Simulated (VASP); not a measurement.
# SnO2 in VASP: notebook

The runs below take SnO2 through single point, with LDA, PBE.

Program: VASP 6.6.1. These are calculated values, not measurements. Logs are shortened: lines on timing, memory, paths and dates and some standing lists are left out, and cuts for length are marked.

### Step 1. The cell of the first run

The cell holds a slab with vacuum, 3 atoms: a = 3.171 Å, b = 3.171 Å, c = 28.534 Å, α = 90.00°, β = 90.00°, γ = 120.00°.

### Step 2. Single point, LDA

Input file INCAR:

```
SYSTEM = SnO2
PREC     = Accurate       ! precision mode
ENCUT    = 520            ! plane-wave cutoff, eV
EDIFF    = 1E-6           ! SCF threshold, eV
ISMEAR   = -1             ! smearing method
SIGMA    = 0.02           ! smearing width, eV
LREAL    = .FALSE.        ! projectors in reciprocal space
LASPH    = .TRUE.         ! aspherical terms in the spheres
NELM     = 80             ! most SCF steps
ALGO     = Normal         ! electronic algorithm
ISIF     = 2              ! what is computed and relaxed
LWAVE    = .FALSE.        ! write WAVECAR
LCHARG   = .TRUE.         ! write CHGCAR
LDIPOL   = .TRUE.       
IDIPOL   = 3            
DIPOL    = 0.5 0.5 0.315
GGA      = CA             ! functional
LELF     = .TRUE.         ! ELF
LVHAR    = .TRUE.       
LVACPOTAV= .TRUE.       
NBANDS   = 20             ! bands
```

Input file KPOINTS:

```
regular mesh
0
G
  12 12 1
  0 0 0
```

Input file POSCAR:

```
SnO2
1.0
    3.1705187510      0.0000000000      0.0000000000
   -1.5852593755      2.7457497816      0.0000000000
    0.0000000000      0.0000000000     28.5336526072
Sn O
1 2
Direct
    0.0000000000      0.0000000000      0.3154170314
    0.3333333333      0.6666666667      0.3501310103
    0.6666666667      0.3333333333      0.2807030524
```

Potentials or basis: VASP PAW LDA potentials, release 64 (Sn_d, O).

Command:

```bash
> cat potpaw_LDA.64/Sn_d/POTCAR potpaw_LDA.64/O/POTCAR > POTCAR
> mpirun -np 1 vasp_std > vasp.out
```

OUTCAR:

```text
SYSTEM = SnO2
   PREC = Accurate
   ENCUT = 520
   EDIFF = 1E-6
   ISMEAR = -1
   LREAL = .FALSE.
   LASPH = .TRUE.
   NELM = 80
   ISIF = 2
   GGA = CA

 ion  position               nearest neighbor table
   1  0.000  0.000  0.315-   2 2.08   2 2.08   2 2.08   3 2.08   3 2.08   3 2.08
   2  0.333  0.667  0.350-   1 2.08   1 2.08   1 2.08
   3  0.667  0.333  0.281-   1 2.08   1 2.08   1 2.08

  LATTYP: Found a hexagonal cell.
 ALAT       =     3.1705187510
 C/A-ratio  =     8.9996794998

  Lattice vectors:

 A1 = (   3.1705187510,   0.0000000000,   0.0000000000)
 A2 = (  -1.5852593755,   2.7457497816,   0.0000000000)
 A3 = (   0.0000000000,   0.0000000000,  28.5336526072)

Analysis of symmetry for initial positions (statically):
=====================================================================
 Subroutine PRICEL returns:
 Original cell was already a primitive cell.

 Routine SETGRP: Setting up the symmetry group for a
 hexagonal supercell.

 Subroutine GETGRP returns: Found 12 space group operations
 (whereof  6 operations were pure point group operations)
 out of a pool of 24 trial point group operations.

The static configuration has the point symmetry C_3v.
 The point group associated with its full space group is D_3d.

Analysis of symmetry for dynamics (positions and initial velocities):
=====================================================================
 Subroutine PRICEL returns:
 Original cell was already a primitive cell.

 Routine SETGRP: Setting up the symmetry group for a
 hexagonal supercell.

 Subroutine GETGRP returns: Found 12 space group operations
 (whereof  6 operations were pure point group operations)
 out of a pool of 24 trial point group operations.

The dynamic configuration has the point symmetry C_3v.
 The point group associated with its full space group is D_3d.

 Subroutine INISYM returns: Found 12 space group operations
 (whereof  6 operations are pure point group operations),
 and found     1 'primitive' translations

----------------------------------------------------------------------------------------

                                     Primitive cell

  volume of cell :     248.3983

  direct lattice vectors                    reciprocal lattice vectors
     3.170518751  0.000000000  0.000000000     0.315405799  0.182099623  0.000000000
    -1.585259375  2.745749782  0.000000000     0.000000000  0.364199246  0.000000000
     0.000000000  0.000000000 28.533652607     0.000000000  0.000000000  0.035046337

  length of vectors
     3.170518751  3.170518751 28.533652607     0.364199246  0.364199246  0.035046337

  position of ions in fractional coordinates (direct lattice)
     0.000000000  0.000000000  0.315417031
     0.333333333  0.666666667  0.350131010
     0.666666667  0.333333333  0.280703052

  ion indices of the primitive-cell ions
   primitive index   ion index
                 1           1
                 2           2
                 3           3

----------------------------------------------------------------------------------------

 KPOINTS: regular mesh

Automatic generation of k-mesh.
 Grid dimensions read from file:
 generate k-points for:   12   12    1

 Generating k-lattice:

  Cartesian coordinates                     Fractional coordinates (reciprocal lattice)
     0.026283817  0.015174969  0.000000000     0.083333333 -0.000000000  0.000000000
     0.000000000  0.030349937  0.000000000     0.000000000  0.083333333  0.000000000
     0.000000000  0.000000000  0.035046337     0.000000000  0.000000000  1.000000000

  Length of vectors
     0.030349937  0.030349937  0.035046337

  Shift w.r.t. Gamma in fractional coordinates (k-lattice)
     0.000000000  0.000000000  0.000000000

 Subroutine IBZKPT returns following result:
 ===========================================

 Found     19 irreducible k-points:

 Following reciprocal coordinates:
            Coordinates               Weight
  0.000000  0.000000  0.000000      1.000000
  0.083333  0.000000  0.000000      6.000000
  0.166667  0.000000  0.000000      6.000000
  0.250000  0.000000  0.000000      6.000000
  0.333333  0.000000  0.000000      6.000000
  0.416667  0.000000  0.000000      6.000000
[... 11 lines left out ...]
  0.333333  0.250000  0.000000     12.000000
  0.333333  0.333333  0.000000      2.000000
   k-points           NKPTS =     19   k-points in BZ     NKDIM =     19   number of bands    NBANDS=     20
   number of dos      NEDOS =    301   number of ions     NIONS =      3
   total plane-waves  NPLWV = 124416
   dimension x,y,z NGX =    24 NGY =   24 NGZ =  216
   dimension x,y,z NGXF=    48 NGYF=   48 NGZF=  432
   ions per type =               1   2
   NGX,Y,Z   is equivalent  to a cutoff of  12.58, 12.58, 12.58 a.u.
   NGXF,Y,Z  is equivalent  to a cutoff of  25.17, 25.17, 25.17 a.u.
 SYSTEM =  SnO2
   PREC   = accura    normal or accurate (medium, high low for compatibility)
   ISTART =      0    job   : 0-new  1-cont  2-samecut
   ICHARG =      2    charge: 1-file 2-atom 10-const
   ISPIN  =      1    spin polarized calculation?
   LNONCOLLINEAR =      F non collinear calculations
   LSORBIT =      F    spin-orbit coupling
   LASPH  =      T    aspherical Exc in radial PAW
   ENCUT  =  520.0 eV  38.22 Ry    6.18 a.u.   5.90  5.90 53.05*2*pi/ulx,y,z
   NELM   =     80;   NELMIN=  2; NELMDL= -5     # of ELM steps
   EDIFF  = 0.1E-05   stopping-criterion for ELM
   LREAL  =      F    real-space projection
   EDIFFG = 0.1E-04   stopping-criterion for IOM
   NSW    =      0    number of steps for IOM
   IBRION =     -1    ionic relax: 0-MD 1-quasi-New 2-CG
   NFREE  =      0    steps in history (QN), initial steepest desc. (CG)
   ISIF   =      2    stress and relaxation
   ISYM   =      2    0-nonsym 1-usesym 2-fastsym
   POTIM  = 0.5000    time-step for ionic-motion
   TEBEG  =    0.0;   TEEND  =   0.0 temperature during run
   PSTRESS=    0.0 pullay stress
   NELECT =      26.0000    total number of electrons
   NUPDOWN=      -1.0000    fix difference up-down
   EMIN   =  10.00;   EMAX   =-10.00  energy-range for DOS
   EFERMI =   0.00;   METHOD = LEGACY
   ISMEAR =    -1;   SIGMA  =   0.02  broadening in eV -4-tet -1-fermi 0-gaus
   EFERMI_NEDOS =   21; number of points for ismear=-14 and -15
   IALGO  =     38    algorithm
   IMIX   =      4    mixing-type and parameters
     AMIX     =   0.40;   BMIX     =  1.00
     AMIX_MAG =   1.60;   BMIX_MAG =  1.00
  volume/ion in A,a.u.               =      82.80       558.76
  Fermi-wavevector in a.u.,A,eV,Ry     =   0.771525  1.457970  8.098869  0.595250
  Thomas-Fermi vector in A             =   1.872961
   LORBIT       =      0    0 simple, 1 ext, 2 COOP (PROOUT), +10 PAW based schemes
   GGA     = CA    functional components
   LHFCALC =     F    Hartree Fock is set to
   AEXX    =    0.0000 exact exchange contribution
   IVDW    =     0    specifies the selected vdW correction
   LEPSILON=     F    determine dielectric tensor
   LRPA    =     F    only Hartree local field effects (RPA)
 non-spin polarized calculation
  energy-cutoff  :      520.00
  volume of cell :      248.40
 maximum number of plane-waves:      6732
 NGX is ok and might be reduce to    24
   NGX = 11   NGY = 11   NGZ =107

 dipolmoment           0.000000      0.000000     -0.000006 electrons x Angstroem

 number of electron      25.9999996 magnetization

 dipolmoment           0.000000      0.000000      0.000001 electrons x Angstroem

 Free energy of the ion-electron system (eV)
  ---------------------------------------------------
  ext. energy  EPLUGINS =         0.00000000
  ---------------------------------------------------
  free energy    TOTEN  =       -20.40197484 eV

  energy without entropy =      -20.40197484  energy(sigma->0) =      -20.40197484

 E-fermi :  -6.1407     XC(G=0):  -2.0729

 val. band max:       -6.6658393817   @ k =   0.2500   0.2500   0.0000
 cond. band min:      -3.7981511245   @ k =   0.0000   0.0000   0.0000
 fundamental gap:      2.8676882572
 Fermi energy:        -6.1406528901

 k-point     1 :       0.0000    0.0000    0.0000
  band No.  band energies     occupation
      1     -26.4747      2.00000
      2     -26.1748      2.00000
      3     -26.1748      2.00000
      4     -25.9114      2.00000
      5     -25.9114      2.00000
      6     -24.4803      2.00000
[... 12 lines left out ...]
     19       2.4117      0.00000
     20       2.9276      0.00000

 k-point     2 :       0.0833    0.0000    0.0000
  band No.  band energies     occupation
      1     -26.4364      2.00000
      2     -26.2407      2.00000
      3     -26.1564      2.00000
      4     -25.9320      2.00000
      5     -25.9123      2.00000
      6     -24.4351      2.00000
[... 12 lines left out ...]
     19       2.5503      0.00000
     20       3.0386      0.00000

 k-point     3 :       0.1667    0.0000    0.0000
  band No.  band energies     occupation
      1     -26.4740      2.00000
      2     -26.2818      2.00000
      3     -26.1098      2.00000
      4     -25.9670      2.00000
      5     -25.9104      2.00000
      6     -24.2894      2.00000
[... 12 lines left out ...]
     19       2.9670      0.00000
     20       3.2828      0.00000

 k-point     4 :       0.2500    0.0000    0.0000
  band No.  band energies     occupation
      1     -26.7039      2.00000
      2     -26.1583      2.00000
      3     -26.0627      2.00000
      4     -25.9901      2.00000
      5     -25.8898      2.00000
      6     -24.0343      2.00000
[... 12 lines left out ...]
     19       3.5544      0.00000
     20       3.6651      0.00000

 k-point     5 :       0.3333    0.0000    0.0000
  band No.  band energies     occupation
      1     -26.9170      2.00000
      2     -26.0948      2.00000
      3     -26.0424      2.00000
      4     -25.9559      2.00000
      5     -25.8405      2.00000
      6     -23.6997      2.00000
[... 12 lines left out ...]
     19       4.3084      0.00000
     20       4.6256      0.00000

 k-point     6 :       0.4167    0.0000    0.0000
  band No.  band energies     occupation
      1     -27.0600      2.00000
      2     -26.0986      2.00000
      3     -26.0404      2.00000
      4     -25.8901      2.00000
      5     -25.7904      2.00000
      6     -23.3867      2.00000
[... 12 lines left out ...]
     19       5.4850      0.00000
     20       5.6502      0.00000

 k-point     7 :       0.5000    0.0000    0.0000
  band No.  band energies     occupation
      1     -27.1099      2.00000
      2     -26.1038      2.00000
      3     -26.0412      2.00000
      4     -25.8643      2.00000
      5     -25.7702      2.00000
      6     -23.2528      2.00000
[... 12 lines left out ...]
     19       6.3373      0.00000
     20       6.6144      0.00000
[... 162 lines left out ...]
 k-point    15 :       0.3333    0.1667    0.0000
  band No.  band energies     occupation
      1     -26.9462      2.00000
      2     -26.2833      2.00000
      3     -26.0482      2.00000
      4     -25.9209      2.00000
      5     -25.8278      2.00000
      6     -22.9574      2.00000
[... 12 lines left out ...]
     19       5.4523      0.00000
     20       5.9124      0.00000

 k-point    16 :       0.4167    0.1667    0.0000
  band No.  band energies     occupation
      1     -26.9825      2.00000
      2     -26.2812      2.00000
      3     -26.0561      2.00000
      4     -25.8754      2.00000
      5     -25.8538      2.00000
      6     -22.7716      2.00000
[... 12 lines left out ...]
     19       6.1114      0.00000
     20       6.5131      0.00000

 k-point    17 :       0.2500    0.2500    0.0000
  band No.  band energies     occupation
      1     -26.8555      2.00000
      2     -26.4057      2.00000
      3     -26.0067      2.00000
      4     -25.9667      2.00000
      5     -25.8326      2.00000
      6     -22.8526      2.00000
[... 12 lines left out ...]
     19       5.3097      0.00000
     20       5.7765      0.00000

 k-point    18 :       0.3333    0.2500    0.0000
  band No.  band energies     occupation
      1     -26.8464      2.00000
      2     -26.4855      2.00000
      3     -26.0033      2.00000
      4     -25.9247      2.00000
      5     -25.8693      2.00000
      6     -22.4097      2.00000
[... 12 lines left out ...]
     19       5.9259      0.00000
     20       6.8513      0.00000

 k-point    19 :       0.3333    0.3333    0.0000
  band No.  band energies     occupation
      1     -26.6853      2.00000
      2     -26.6853      2.00000
      3     -25.9490      2.00000
      4     -25.9490      2.00000
      5     -25.9004      2.00000
      6     -21.8933      2.00000
[... 12 lines left out ...]
     19       6.2688      0.00000
     20       6.2688      0.00000

------------------------ aborting loop because EDIFF is reached ----------------------------------------

  FORCE on cell =-STRESS in cart. coord.  units (eV):
  Direction    XX          YY          ZZ          XY          YZ          ZX
  --------------------------------------------------------------------------------------
  -------------------------------------------------------------------------------------
  Total        0.3068650      0.3068650      0.0803951      0.0000000      0.0000000      0.0000000
  in kB        1.9792893      1.9792893      0.5185508      0.0000000      0.0000000      0.0000000
  external PRESSURE =       1.4923765 kB  Pullay stress =       0.0000000 kB

 VOLUME and BASIS-vectors are now :
 -----------------------------------------------------------------------------
  energy-cutoff  :      520.00
  volume of cell :      248.40
      direct lattice vectors                 reciprocal lattice vectors
     3.170518751  0.000000000  0.000000000     0.315405799  0.182099623  0.000000000
    -1.585259375  2.745749782  0.000000000     0.000000000  0.364199246  0.000000000
     0.000000000  0.000000000 28.533652607     0.000000000  0.000000000  0.035046337

 POSITION                                       TOTAL-FORCE (eV/Angst)
 -----------------------------------------------------------------------------------
      0.00000      0.00000      9.00000         0.000000      0.000000     -0.000000
     -0.00000      1.83050      9.99052         0.000000      0.000000      0.067666
      1.58526      0.91525      8.00948        -0.000000     -0.000000     -0.067666
 -----------------------------------------------------------------------------------
    total drift:                                0.000000      0.000000     -0.000033

  FREE ENERGIE OF THE ION-ELECTRON SYSTEM (eV)
  ---------------------------------------------------
  free  energy   TOTEN  =       -20.4019748406 eV

  energy  without entropy=      -20.4019748406  energy(sigma->0) =      -20.40197484

 vacuum level on the upper side and lower side of the slab         2.005         2.005
```

Run time: 63 s. Hardware: 1 thread of Intel Xeon 6975P-C (Granite Rapids), shared host; peak memory 0.31 GiB.

What came out:

```
Free energy            : -20.4020 eV
Largest force          : 0.068 eV/Å
Band gap on the k mesh : 2.87 eV, indirect (least direct gap 3.57 eV)
```

Forces in eV/Å, atoms in the order of the input:
```
Sn   0.000  0.000  0.000
O    0.000  0.000  0.068
O    0.000  0.000 -0.068
```

Caveat: spin-orbit coupling is left out, which moves the levels of the heavy elements.

[end of part 1 of 2]
